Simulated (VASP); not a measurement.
# Li (Im-3m) in VASP: further runs

Aim: see how the results for Li move with the level of theory and the settings. Levels: revPBE+D3(BJ), RPBE. Tasks: single point.

All numbers are computed with VASP 6.6.1; they aren't measurements. Logs are shortened: lines on timing, memory, paths and dates and some standing lists are left out, and cuts for length are marked.

## (1) The cell of the first run

The structure is cubic, space group Im-3m (No. 229). The conventional cell has a = 3.263 Å, b = 3.263 Å, c = 3.263 Å, α = 90.00°, β = 90.00°, γ = 90.00°. Li (site symmetry m-3m) has 14 Li at 2.83 to 3.26 Å within 3.7 Å.

## (2) Single point, revPBE+D3(BJ)

Contents of INCAR:

```
PREC = Accurate ; ENCUT = 750
EDIFF = 1E-6 ; ISMEAR = -1
SIGMA = 0.1 ; LREAL = False
LASPH = True ; NELM = 120
ALGO = Normal ; ISIF = 2
LWAVE = False ; LCHARG = False
GGA = RE ; IVDW = 12
NBANDS = 8 ; GGA_COMPAT = False
```

Contents of KPOINTS:

```
Automatic mesh
0
Gamma
  11 11 11
```

Contents of POSCAR:

```
Li
1.0
   -1.6316291210      1.6316291210      1.6316291210
    1.6316291210     -1.6316291210      1.6316291210
    1.6316291210      1.6316291210     -1.6316291210
Li
1
Direct
    0.0000000000      0.0000000000      0.0000000000
```

Potentials or basis: VASP PAW PBE potentials, release 64 (Li_sv).

Command:

```console
cat potpaw_PBE.64/Li_sv/POTCAR > POTCAR
mpirun -np 1 vasp_std > vasp.out
```

OUTCAR:

```text
PREC = Accurate
   ENCUT = 750
   EDIFF = 1E-6
   ISMEAR = -1
   LREAL = False
   LASPH = True
   NELM = 120
   ISIF = 2
   GGA = RE
   IVDW = 12
 IVDW          = 12

 ion  position               nearest neighbor table
   1  0.000  0.000  0.000-

  LATTYP: Found a body centered cubic cell.
 ALAT       =     3.2632582420

  Lattice vectors:

 A1 = (  -1.6316291210,   1.6316291210,   1.6316291210)
 A2 = (   1.6316291210,  -1.6316291210,   1.6316291210)
 A3 = (   1.6316291210,   1.6316291210,  -1.6316291210)

Analysis of symmetry for initial positions (statically):
=====================================================================
 Subroutine PRICEL returns:
 Original cell was already a primitive cell.

 Routine SETGRP: Setting up the symmetry group for a
 body centered cubic supercell.

 Subroutine GETGRP returns: Found 48 space group operations
 (whereof 48 operations were pure point group operations)
 out of a pool of 48 trial point group operations.

The static configuration has the point symmetry O_h .

Analysis of symmetry for dynamics (positions and initial velocities):
=====================================================================
 Subroutine PRICEL returns:
 Original cell was already a primitive cell.

 Routine SETGRP: Setting up the symmetry group for a
 body centered cubic supercell.

 Subroutine GETGRP returns: Found 48 space group operations
 (whereof 48 operations were pure point group operations)
 out of a pool of 48 trial point group operations.

The dynamic configuration has the point symmetry O_h .

 Subroutine INISYM returns: Found 48 space group operations
 (whereof 48 operations are pure point group operations),
 and found     1 'primitive' translations

----------------------------------------------------------------------------------------

                                     Primitive cell

  volume of cell :      17.3750

  direct lattice vectors                    reciprocal lattice vectors
    -1.631629121  1.631629121  1.631629121     0.000000000  0.306442189  0.306442189
     1.631629121 -1.631629121  1.631629121     0.306442189  0.000000000  0.306442189
     1.631629121  1.631629121 -1.631629121     0.306442189  0.306442189  0.000000000

  length of vectors
     2.826064537  2.826064537  2.826064537     0.433374700  0.433374700  0.433374700

[... 77 lines left out ...]
   NELM   =    120;   NELMIN=  2; NELMDL= -5     # of ELM steps
   EDIFF  = 0.1E-05   stopping-criterion for ELM
   LREAL  =      F    real-space projection
   EDIFFG = 0.1E-04   stopping-criterion for IOM
   NSW    =      0    number of steps for IOM
   IBRION =     -1    ionic relax: 0-MD 1-quasi-New 2-CG
   NFREE  =      0    steps in history (QN), initial steepest desc. (CG)
   ISIF   =      2    stress and relaxation
   ISYM   =      2    0-nonsym 1-usesym 2-fastsym
   POTIM  = 0.5000    time-step for ionic-motion
   TEBEG  =    0.0;   TEEND  =   0.0 temperature during run
   PSTRESS=    0.0 pullay stress
   NELECT =       3.0000    total number of electrons
   NUPDOWN=      -1.0000    fix difference up-down
   EMIN   =  10.00;   EMAX   =-10.00  energy-range for DOS
   EFERMI =   0.00;   METHOD = LEGACY
   ISMEAR =    -1;   SIGMA  =   0.10  broadening in eV -4-tet -1-fermi 0-gaus
   EFERMI_NEDOS =   21; number of points for ismear=-14 and -15
   IALGO  =     38    algorithm
   IMIX   =      4    mixing-type and parameters
     AMIX     =   0.40;   BMIX     =  1.00
     AMIX_MAG =   1.60;   BMIX_MAG =  1.00
  volume/ion in A,a.u.               =      17.37       117.25
  Fermi-wavevector in a.u.,A,eV,Ry     =   0.911606  1.722685 11.306786  0.831025
  Thomas-Fermi vector in A             =   2.035905
   LORBIT       =      0    0 simple, 1 ext, 2 COOP (PROOUT), +10 PAW based schemes
   GGA     = RE    functional components
   LHFCALC =     F    Hartree Fock is set to
   AEXX    =    0.0000 exact exchange contribution
   IVDW    =    12    specifies the selected vdW correction
   LEPSILON=     F    determine dielectric tensor
   LRPA    =     F    only Hartree local field effects (RPA)
 non-spin polarized calculation
  energy-cutoff  :      750.00
  volume of cell :       17.37
 maximum number of plane-waves:       824
 NGX is ok and might be reduce to    28

 number of electron       3.0000003 magnetization

 Free energy of the ion-electron system (eV)
  ---------------------------------------------------
  ext. energy  EPLUGINS =         0.00000000
  ---------------------------------------------------
  free energy    TOTEN  =        -1.78479562 eV

  energy without entropy =       -1.77154063  energy(sigma->0) =       -1.77816812

 E-fermi :   1.1911     XC(G=0):  -7.3413

 val. band max:        1.1482638169   @ k =  -0.3636   0.4545   0.0909
 cond. band min:       1.3603236619   @ k =  -0.4545   0.4545   0.0909
 fundamental gap:      0.2120598450
 Fermi energy:         1.1910697146

 k-point     1 :       0.0000    0.0000    0.0000
  band No.  band energies     occupation
      1     -45.2582      2.00000
      2      -2.6267      2.00000
      3      17.7132      0.00000
      4      17.7132      0.00000
      5      17.7132      0.00000
      6      22.5711      0.00000
      7      22.5712      0.00000
      8      22.5712      0.00000
[... 243 lines left out ...]
 k-point    24 :       0.3636    0.1818    0.0909
  band No.  band energies     occupation
      1     -45.2223      2.00000
      2       2.4775      0.00001
      3       4.8406      0.00000
      4       8.6840      0.00000
      5      11.8778      0.00000
      6      22.9314      0.00000
      7      24.0102      0.00000
      8      27.6338      0.00000

 [... further k-points ...]

------------------------ aborting loop because EDIFF is reached ----------------------------------------

 Edisp (eV)   -0.38311

 E8    (eV) :    -0.2629

  FORCE on cell =-STRESS in cart. coord.  units (eV):
  Direction    XX          YY          ZZ          XY          YZ          ZX
  --------------------------------------------------------------------------------------
  -------------------------------------------------------------------------------------
  Total      -0.02233    -0.02233    -0.02233     0.00000    -0.00000     0.00000
  in kB      -2.05888    -2.05888    -2.05888     0.00000    -0.00000     0.00000
  external pressure =       -2.06 kB  Pullay stress =        0.00 kB

 VOLUME and BASIS-vectors are now :
 -----------------------------------------------------------------------------
  energy-cutoff  :      750.00
  volume of cell :       17.37
      direct lattice vectors                 reciprocal lattice vectors
    -1.631629121  1.631629121  1.631629121     0.000000000  0.306442189  0.306442189
     1.631629121 -1.631629121  1.631629121     0.306442189  0.000000000  0.306442189
     1.631629121  1.631629121 -1.631629121     0.306442189  0.306442189  0.000000000

 POSITION                                       TOTAL-FORCE (eV/Angst)
 -----------------------------------------------------------------------------------
      0.00000      0.00000      0.00000        -0.000000     -0.000000      0.000000
 -----------------------------------------------------------------------------------
    total drift:                               -0.000000     -0.000000     -0.000000

  FREE ENERGIE OF THE ION-ELECTRON SYSTEM (eV)
  ---------------------------------------------------
  free  energy   TOTEN  =        -2.1679059726 eV

  energy  without entropy=       -2.1546509823  energy(sigma->0) =       -2.16127848
```

OSZICAR:

```text
N       E                     dE             d eps       ncg     rms          rms(c)
DAV:   1     0.497336614557E+00    0.49734E+00   -0.94430E+02   896   0.340E+02
DAV:   2    -0.173560023310E+01   -0.22329E+01   -0.21566E+01  1288   0.397E+01
DAV:   3    -0.178464950844E+01   -0.49049E-01   -0.48913E-01  1032   0.454E+00
DAV:   4    -0.178520575168E+01   -0.55624E-03   -0.55614E-03  1264   0.446E-01
DAV:   5    -0.178520932856E+01   -0.35769E-05   -0.35770E-05  1056   0.251E-02    0.195E-01
DAV:   6    -0.178486825914E+01    0.34107E-03   -0.32298E-04  1296   0.854E-02    0.126E-01
DAV:   7    -0.178480464855E+01    0.63611E-04   -0.99344E-04  1168   0.161E-01    0.200E-02
DAV:   8    -0.178479684437E+01    0.78042E-05   -0.69559E-06  1024   0.187E-02    0.232E-03
DAV:   9    -0.178479578927E+01    0.10551E-05   -0.11687E-07   848   0.318E-03    0.342E-04
DAV:  10    -0.178479561730E+01    0.17197E-06   -0.12128E-08   520   0.904E-04
   1 F= -.21679060E+01 E0= -.21612785E+01  d E =-.132550E-01
```

stdout:

```text
POSCAR found type information on POSCAR Li
 POSCAR found :  1 types and       1 ions
 scaLAPACK will be used
 -----------------------------------------------------------------------------
|                                                                             |
|                                                                             |
|     You enforced a specific xc type in the INCAR file but a different       |
|     I HOPE YOU KNOW WHAT YOU ARE DOING!                                     |
|                                                                             |
 -----------------------------------------------------------------------------

 LDA part: xc-table for (Slater+PW92), standard interpolation
 POSCAR, INCAR and KPOINTS ok, starting setup
 FFT: planning ... GRIDC
 FFT: planning ... GRID_SOFT
 FFT: planning ... GRID
 WAVECAR not read
 entering main loop
```

Wall time 15 s (1 thread of Intel Xeon 8481C, shared host); peak memory 0.16 GiB.

Results:

```yaml
Free_energy: -2.1679 eV
Pressure: -0.2 GPa
Band_gap_on_the_k_mesh: zero (an odd number of electrons rules out a gap without spin polarisation)
Dispersion_energy_per_atom: -0.383 eV
```

Caveat: the PAW data sets were made with another functional, which shifts forces and pressure a little.

(Part 1 of 2 ends here.)

The gap in the log of VASP goes by the Fermi energy; the results here count the filled bands.